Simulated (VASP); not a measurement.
# Co (P6_3/mmc) in VASP: notebook

Co is run at these levels: r2SCAN; tasks: single point.

All numbers are computed with VASP 6.6.1; they aren't measurements. Logs are shortened: lines on timing, memory, paths and dates and some standing lists are left out, and cuts for length are marked.

**1. The cell of the first run**

The structure is hexagonal, space group P6_3/mmc (No. 194). Conventional cell: a = 2.427 Å, b = 2.427 Å, c = 3.913 Å, α = 90.00°, β = 90.00°, γ = 120.00°. Co (site symmetry -6m2) has 12 Co at 2.41 to 2.43 Å within 3.2 Å.

**2. Single point, r2SCAN**

Contents of POSCAR:

```
Co
1.0
    2.4271453599      0.0000000000      0.0000000000
   -1.2135726799      2.1019695403      0.0000000000
    0.0000000000      0.0000000000      3.9126468420
Co
2
Direct
    0.3333333333      0.6666666667      0.2500000000
    0.6666666667      0.3333333333      0.7500000000
```

Contents of INCAR.step1:

```
SYSTEM = Co
PREC = Accurate
ENCUT = 520
ISMEAR = -1
SIGMA = 0.1
LREAL = .FALSE.
LASPH = .TRUE.
NELM = 60
NBANDS = 16
GGA = PE
ALGO = Normal
EDIFF = 1E-4
LWAVE = .TRUE.
LCHARG = .FALSE.
```

Contents of INCAR.step2:

```
SYSTEM = Co
PREC = Accurate
ENCUT = 520
EDIFF = 1E-6
ISMEAR = -1
SIGMA = 0.1
LREAL = .FALSE.
LASPH = .TRUE.
NELM = 60
ALGO = Normal
ISIF = 2
LWAVE = .FALSE.
LCHARG = .FALSE.
METAGGA = R2SCAN
LMIXTAU = .TRUE.
NBANDS = 16
ISTART = 1
```

Contents of KPOINTS:

```
Automatic mesh
0
G
  15 15 8
  0 0 0
```

Potentials or basis: VASP PAW PBE potentials, release 64 (Co).

On the command line:

```
cat potpaw_PBE.64/Co/POTCAR > POTCAR
cp INCAR.step1 INCAR
mpirun -np 1 vasp_std > vasp.out
cp INCAR.step2 INCAR
mpirun -np 1 vasp_std > vasp.out
```

OUTCAR:

```text
SYSTEM = Co
   PREC = Accurate
   ENCUT = 520
   EDIFF = 1E-6
   ISMEAR = -1
   LREAL = .FALSE.
   LASPH = .TRUE.
   NELM = 60
   ISIF = 2
   METAGGA = R2SCAN
   ISTART = 1

 ion  position               nearest neighbor table
   1  0.333  0.667  0.250-   2 2.41   2 2.41   2 2.41   2 2.41   2 2.41   2 2.41
   2  0.667  0.333  0.750-   1 2.41   1 2.41   1 2.41   1 2.41   1 2.41   1 2.41

  LATTYP: Found a hexagonal cell.
 ALAT       =     2.4271453599
 C/A-ratio  =     1.6120364716

  Lattice vectors:

 A1 = (   2.4271453599,   0.0000000000,   0.0000000000)
 A2 = (  -1.2135726799,   2.1019695403,   0.0000000000)
 A3 = (   0.0000000000,   0.0000000000,   3.9126468420)

Analysis of symmetry for initial positions (statically):
=====================================================================
 Subroutine PRICEL returns:
 Original cell was already a primitive cell.

 Routine SETGRP: Setting up the symmetry group for a
 hexagonal supercell.

 Subroutine GETGRP returns: Found 24 space group operations
 (whereof 12 operations were pure point group operations)
 out of a pool of 24 trial point group operations.

The static configuration has the point symmetry D_3d.
 The point group associated with its full space group is D_6h.

Analysis of symmetry for dynamics (positions and initial velocities):
=====================================================================
 Subroutine PRICEL returns:
 Original cell was already a primitive cell.

 Routine SETGRP: Setting up the symmetry group for a
 hexagonal supercell.

 Subroutine GETGRP returns: Found 24 space group operations
 (whereof 12 operations were pure point group operations)
 out of a pool of 24 trial point group operations.

The dynamic configuration has the point symmetry D_3d.
 The point group associated with its full space group is D_6h.

 Subroutine INISYM returns: Found 24 space group operations
 (whereof 12 operations are pure point group operations),
 and found     1 'primitive' translations

----------------------------------------------------------------------------------------

                                     Primitive cell

  volume of cell :      19.9615

  direct lattice vectors                    reciprocal lattice vectors
     2.427145360  0.000000000  0.000000000     0.412006638  0.237872143  0.000000000
    -1.213572680  2.101969540  0.000000000     0.000000000  0.475744287  0.000000000
     0.000000000  0.000000000  3.912646842     0.000000000  0.000000000  0.255581462

  length of vectors
     2.427145360  2.427145360  3.912646842     0.475744287  0.475744287  0.255581462

  position of ions in fractional coordinates (direct lattice)
     0.333333333  0.666666667  0.250000000
     0.666666667  0.333333333  0.750000000

  ion indices of the primitive-cell ions
   primitive index   ion index
                 1           1
                 2           2

----------------------------------------------------------------------------------------

 KPOINTS: Automatic mesh

Automatic generation of k-mesh.
 Grid dimensions read from file:
 generate k-points for:   15   15    8

 Generating k-lattice:

  Cartesian coordinates                     Fractional coordinates (reciprocal lattice)
     0.027467109  0.015858143  0.000000000     0.066666667  0.000000000  0.000000000
     0.000000000  0.031716286  0.000000000     0.000000000  0.066666667  0.000000000
     0.000000000  0.000000000  0.031947683     0.000000000  0.000000000  0.125000000

  Length of vectors
     0.031716286  0.031716286  0.031947683

  Shift w.r.t. Gamma in fractional coordinates (k-lattice)
     0.000000000  0.000000000  0.000000000

 Subroutine IBZKPT returns following result:
 ===========================================

 Found    135 irreducible k-points:

 Following reciprocal coordinates:
            Coordinates               Weight
  0.000000  0.000000  0.000000      1.000000
  0.066667 -0.000000  0.000000      6.000000
  0.133333 -0.000000  0.000000      6.000000
  0.200000  0.000000  0.000000      6.000000
  0.266667 -0.000000  0.000000      6.000000
  0.333333  0.000000  0.000000      6.000000
[... 16 lines left out ...]
  0.333333  0.200000  0.000000     12.000000
  0.400000  0.200000  0.000000      6.000000
 [... further k-points ...]
   k-points           NKPTS =    135   k-points in BZ     NKDIM =    135   number of bands    NBANDS=     16
   number of dos      NEDOS =    301   number of ions     NIONS =      2
   total plane-waves  NPLWV =   9720
   dimension x,y,z NGX =    18 NGY =   18 NGZ =   30
   dimension x,y,z NGXF=    36 NGYF=   36 NGZF=   60
   ions per type =               2
   NGX,Y,Z   is equivalent  to a cutoff of  12.33, 12.33, 12.75 a.u.
   NGXF,Y,Z  is equivalent  to a cutoff of  24.66, 24.66, 25.49 a.u.
 SYSTEM =  Co
   PREC   = accura    normal or accurate (medium, high low for compatibility)
   ISTART =      1    job   : 0-new  1-cont  2-samecut
   ICHARG =      0    charge: 1-file 2-atom 10-const
   ISPIN  =      1    spin polarized calculation?
   LNONCOLLINEAR =      F non collinear calculations
   LSORBIT =      F    spin-orbit coupling
   LASPH  =      T    aspherical Exc in radial PAW
   ENCUT  =  520.0 eV  38.22 Ry    6.18 a.u.   4.51  4.51  7.27*2*pi/ulx,y,z
   NELM   =     60;   NELMIN=  2; NELMDL=  0     # of ELM steps
   EDIFF  = 0.1E-05   stopping-criterion for ELM
   LREAL  =      F    real-space projection
   EDIFFG = 0.1E-04   stopping-criterion for IOM
   NSW    =      0    number of steps for IOM
   IBRION =     -1    ionic relax: 0-MD 1-quasi-New 2-CG
   NFREE  =      0    steps in history (QN), initial steepest desc. (CG)
   ISIF   =      2    stress and relaxation
   ISYM   =      2    0-nonsym 1-usesym 2-fastsym
   POTIM  = 0.5000    time-step for ionic-motion
   TEBEG  =    0.0;   TEEND  =   0.0 temperature during run
   PSTRESS=    0.0 pullay stress
   NELECT =      18.0000    total number of electrons
   NUPDOWN=      -1.0000    fix difference up-down
   EMIN   =  10.00;   EMAX   =-10.00  energy-range for DOS
   EFERMI =   0.00;   METHOD = LEGACY
   ISMEAR =    -1;   SIGMA  =   0.10  broadening in eV -4-tet -1-fermi 0-gaus
   EFERMI_NEDOS =   21; number of points for ismear=-14 and -15
   IALGO  =     38    algorithm
   IMIX   =      4    mixing-type and parameters
     AMIX     =   0.40;   BMIX     =  1.00
     AMIX_MAG =   1.60;   BMIX_MAG =  1.00
  volume/ion in A,a.u.               =       9.98        67.35
  Fermi-wavevector in a.u.,A,eV,Ry     =   1.581617  2.988823 34.035150  2.501513
  Thomas-Fermi vector in A             =   2.681665
   LORBIT       =      0    0 simple, 1 ext, 2 COOP (PROOUT), +10 PAW based schemes
   METAGGA = R2SCAN    functional components
   LHFCALC =     F    Hartree Fock is set to
   AEXX    =    0.0000 exact exchange contribution
   IVDW    =     0    specifies the selected vdW correction
   LEPSILON=     F    determine dielectric tensor
   LRPA    =     F    only Hartree local field effects (RPA)
 non-spin polarized calculation
  energy-cutoff  :      520.00
  volume of cell :       19.96
 maximum number of plane-waves:       556
 NGX is ok and might be reduce to    18
   NGX =  9   NGY =  9   NGZ = 15

 number of electron      17.9999995 magnetization

 Free energy of the ion-electron system (eV)
  ---------------------------------------------------
  ext. energy  EPLUGINS =         0.00000000
  ---------------------------------------------------
  free energy    TOTEN  =       -25.49499733 eV

  energy without entropy =      -25.32822190  energy(sigma->0) =      -25.41160961

 E-fermi :  11.2637     XC(G=0): -15.1892

 val. band max:       11.2618903183   @ k =   0.2667  -0.0000   0.3750
 cond. band min:      11.2656277223   @ k =   0.2000   0.2000   0.1250
 fundamental gap:      0.0037374040
 Fermi energy:        11.2636618565

 k-point     1 :       0.0000    0.0000    0.0000
  band No.  band energies     occupation
      1       1.4573      2.00000
      2       5.9818      2.00000
      3       9.2191      2.00000
      4       9.2338      2.00000
      5       9.2338      2.00000
      6       9.6286      2.00000
[... 8 lines left out ...]
     15      38.4382      0.00000
     16      38.6995      0.00000

 k-point     2 :       0.0667   -0.0000    0.0000
  band No.  band energies     occupation
      1       1.6305      2.00000
      2       6.0928      2.00000
      3       9.0006      2.00000
      4       9.3218      2.00000
      5       9.4196      2.00000
      6       9.5836      2.00000
[... 8 lines left out ...]
     15      36.2474      0.00000
     16      36.8218      0.00000

 k-point     3 :       0.1333   -0.0000    0.0000
  band No.  band energies     occupation
      1       2.1388      2.00000
      2       6.3923      2.00000
      3       8.7190      2.00000
      4       9.1307      2.00000
      5       9.4235      2.00000
      6       9.5763      2.00000
[... 8 lines left out ...]
     15      34.6511      0.00000
     16      35.1106      0.00000

 k-point     4 :       0.2000    0.0000    0.0000
  band No.  band energies     occupation
      1       2.9435      2.00000
      2       6.7620      2.00000
      3       8.3649      2.00000
      4       8.4339      2.00000
      5       9.2741      2.00000
      6       9.6186      2.00000
[... 8 lines left out ...]
     15      32.6657      0.00000
     16      34.2713      0.00000
[... 324 lines left out ...]
 k-point    22 :       0.2667    0.2000    0.0000
  band No.  band energies     occupation
      1       6.2954      2.00000
      2       7.1236      2.00000
      3       7.3006      2.00000
      4       7.7000      2.00000
      5       8.7850      2.00000
      6       9.3769      2.00000
[... 8 lines left out ...]
     15      23.5907      0.00000
     16      29.4817      0.00000

 k-point    23 :       0.3333    0.2000    0.0000
  band No.  band energies     occupation
      1       6.8446      2.00000
      2       6.9941      2.00000
      3       7.1244      2.00000
      4       7.9319      2.00000
      5       8.7786      2.00000
      6       9.1689      2.00000
[... 8 lines left out ...]
     15      23.7497      0.00000
     16      27.3362      0.00000

 k-point    24 :       0.4000    0.2000    0.0000
  band No.  band energies     occupation
      1       6.9511      2.00000
      2       6.9918      2.00000
      3       7.0537      2.00000
      4       8.0767      2.00000
      5       8.8116      2.00000
      6       9.0597      2.00000
[... 8 lines left out ...]
     15      24.1972      0.00000
     16      26.0067      0.00000

 [... further k-points ...]

------------------------ aborting loop because EDIFF is reached ----------------------------------------

  FORCE on cell =-STRESS in cart. coord.  units (eV):
  Direction    XX          YY          ZZ          XY          YZ          ZX
  --------------------------------------------------------------------------------------
  -------------------------------------------------------------------------------------
  Total        0.0251526      0.0251526      0.0118699      0.0000000      0.0000000     -0.0000000
  in kB        2.0188376      2.0188376      0.9527175      0.0000000      0.0000000     -0.0000000
  external PRESSURE =       1.6634642 kB  Pullay stress =       0.0000000 kB

 VOLUME and BASIS-vectors are now :
 -----------------------------------------------------------------------------
  energy-cutoff  :      520.00
  volume of cell :       19.96
      direct lattice vectors                 reciprocal lattice vectors
     2.427145360  0.000000000  0.000000000     0.412006638  0.237872143  0.000000000
    -1.213572680  2.101969540  0.000000000     0.000000000  0.475744287  0.000000000
     0.000000000  0.000000000  3.912646842     0.000000000  0.000000000  0.255581462

 POSITION                                       TOTAL-FORCE (eV/Angst)
 -----------------------------------------------------------------------------------
     -0.00000      1.40131      0.97816        -0.000000      0.000000      0.000000
      1.21357      0.70066      2.93449         0.000000     -0.000000      0.000000
 -----------------------------------------------------------------------------------
    total drift:                                0.000000     -0.000000     -0.000000

  FREE ENERGIE OF THE ION-ELECTRON SYSTEM (eV)
  ---------------------------------------------------
  free  energy   TOTEN  =       -25.4949973316 eV

  energy  without entropy=      -25.3282218979  energy(sigma->0) =      -25.41160961
```

Run time: 2.3 min. Hardware: 1 thread of Intel Xeon Platinum 8259CL at 2.50GHz (Skylake/Cascade Lake), shared host; peak memory 0.16 GiB.

Results:

| Item | Value |
| --- | --- |
| Free energy | -25.4950 eV |
| Pressure | 0.2 GPa |
| Band gap on the k mesh | zero (bands 9 and 10 overlap by 1.69 eV) |

Caveat: the PAW data sets were made with another functional, which shifts forces and pressure a little; the run has no spin polarisation. Spin polarisation is off, so any magnetic state and its effect on volume and gap are missing.

**3. Single point, r2SCAN**

POSCAR is that of step 2.

Contents of INCAR.step1:

```
ALGO = Normal
EDIFF = 1E-4
ENCUT = 520
GGA = PE
ISMEAR = -1
LASPH = T
LCHARG = F
LREAL = F
LWAVE = T
NBANDS = 16
NELM = 100
PREC = Accurate
SIGMA = 0.1
```

Contents of INCAR.step2:

```
ALGO = Normal
EDIFF = 1E-7
ENCUT = 520
ISIF = 2
ISMEAR = -1
ISTART = 1
LASPH = T
LCHARG = F
LMIXTAU = T
LREAL = F
LWAVE = F
METAGGA = R2SCAN
NBANDS = 16
NELM = 100
PREC = Accurate
SIGMA = 0.1
```

Contents of KPOINTS:

```
k-points
0
Gamma
  15 15 8
```

Potentials or basis: VASP PAW PBE potentials, release 64 (Co).

On the command line:

```
cat potpaw_PBE.64/Co/POTCAR > POTCAR
cp INCAR.step1 INCAR
mpirun -np 1 vasp_std > vasp.out
cp INCAR.step2 INCAR
mpirun -np 1 vasp_std > vasp.out
```

Wall time 2.5 min (1 thread of Intel Xeon Platinum 8259CL at 2.50GHz (Skylake/Cascade Lake), shared host); peak memory 0.16 GiB.

It converged, with:

```
Free energy            : -25.4950 eV
Pressure               : 0.2 GPa
Band gap on the k mesh : zero (bands 9 and 10 overlap by 1.69 eV)
```

Stress tensor (GPa, compression positive):
```
0.20 0.00 0.00
0.00 0.20 0.00
0.00 0.00 0.09
```

Levels at points of the mesh, in eV from the Fermi level:
```
           k point  band 7  band 8  band 9  band 10  band 11  band 12
(0.00, 0.00, 0.00)   -1.64   -1.24   -1.24    -0.16     0.11     0.11
(0.00, 0.00, 0.50)   -2.12   -2.12   -0.25    -0.25    -0.25    -0.25
```

Caveat: the PAW data sets were made with another functional, which shifts forces and pressure a little; the run has no spin polarisation. Spin polarisation is off, so any magnetic state and its effect on volume and gap are missing.

**4. Single point, r2SCAN**

POSCAR is that of step 3.

Contents of INCAR.step1:

```
SYSTEM = Co
PREC = Accurate
ENCUT = 520
ISMEAR = 0
SIGMA = 0.01
LREAL = .False.
LASPH = .True.
NELM = 80
NBANDS = 16
GGA = PE
ALGO = Normal
EDIFF = 1E-4
LWAVE = .True.
LCHARG = .False.
```

Contents of INCAR.step2:

```
SYSTEM = Co
PREC = Accurate
ENCUT = 520
EDIFF = 1E-6
ISMEAR = 0
SIGMA = 0.01
LREAL = .False.
LASPH = .True.
NELM = 80
ALGO = Normal
ISIF = 2
LWAVE = .False.
LCHARG = .False.
METAGGA = R2SCAN
LMIXTAU = .True.
NBANDS = 16
ISTART = 1
```

Contents of KPOINTS:

```
Automatic mesh
0
Gamma
  15 15 8
  0 0 0
```

On the command line:

```
cat potpaw_PBE.64/Co/POTCAR > POTCAR
cp INCAR.step1 INCAR
mpirun -np 1 vasp_std > vasp.out
cp INCAR.step2 INCAR
mpirun -np 1 vasp_std > vasp.out
```

Wall time 2.3 min (1 thread of Intel Xeon Platinum 8259CL at 2.50GHz (Skylake/Cascade Lake), shared host); peak memory 0.16 GiB.

Results (log left out):

```
Free energy            : -25.4093 eV
Pressure               : -0.8 GPa
Band gap on the k mesh : zero (bands 9 and 10 overlap by 1.69 eV)
```

Stress tensor (GPa, compression positive):
```
-0.72  0.00  0.00
 0.00 -0.72  0.00
 0.00  0.00 -1.07
```

Levels at points of the mesh, in eV from the Fermi level:
```tsv
k point	band 5	band 6	band 7	band 8	band 9	band 10	band 11	band 12	band 13	band 14
(0.00, 0.00, 0.00)	-2.04	-1.65	-1.65	-1.25	-1.25	-0.17	0.09	0.09	7.92	23.56
(0.00, 0.00, 0.50)	-2.13	-2.13	-2.13	-2.13	-0.27	-0.27	-0.27	-0.27	16.90	16.90
```

Caveat: the PAW data sets were made with another functional, which shifts forces and pressure a little; the run has no spin polarisation. Spin polarisation is off, so any magnetic state and its effect on volume and gap are missing.

**5. Single point, r2SCAN**

POSCAR is that of step 4.

Contents of INCAR.step1:

```
ALGO = Normal
EDIFF = 1E-4
ENCUT = 520
GGA = PE
ISMEAR = 0
LASPH = True
LCHARG = False
LREAL = False
LWAVE = True
NBANDS = 16
NELM = 60
PREC = Accurate
SIGMA = 0.03
```

Contents of INCAR.step2:

```
ALGO = Normal
EDIFF = 1E-6
ENCUT = 520
ISIF = 2
ISMEAR = 0
ISTART = 1
LASPH = True
LCHARG = True
LELF = True
LMIXTAU = True
LREAL = False
LVHAR = True
LWAVE = False
METAGGA = R2SCAN
NBANDS = 16
NELM = 60
PREC = Accurate
SIGMA = 0.03
```

Contents of KPOINTS:

```
k-points
0
Gamma
  15 15 8
```

On the command line:

```
cat potpaw_PBE.64/Co/POTCAR > POTCAR
cp INCAR.step1 INCAR
mpirun -np 1 vasp_std > vasp.out
cp INCAR.step2 INCAR
mpirun -np 1 vasp_std > vasp.out
```

Run time: 2.4 min. Hardware: 1 thread of Intel Xeon Platinum 8259CL at 2.50GHz (Skylake/Cascade Lake), shared host; peak memory 0.16 GiB.

The run converged. Its results:

```
Free energy            : -25.4104 eV
Pressure               : -0.8 GPa
Band gap on the k mesh : zero (bands 9 and 10 overlap by 1.69 eV)
```

Stress tensor (GPa, compression positive):
```
-0.74  0.00  0.00
 0.00 -0.74  0.00
 0.00  0.00 -0.98
```

Levels at points of the mesh, in eV from the Fermi level:
```tsv
k point	band 6	band 7	band 8	band 9	band 10	band 11	band 12	band 13
(0.00, 0.00, 0.00)	-1.65	-1.65	-1.26	-1.26	-0.17	0.09	0.09	7.92
(0.00, 0.00, 0.50)	-2.13	-2.13	-2.13	-0.27	-0.27	-0.27	-0.27	16.90
```

Caveat: the PAW data sets were made with another functional, which shifts forces and pressure a little; the run has no spin polarisation.

(Part 1 of 2 ends here.)
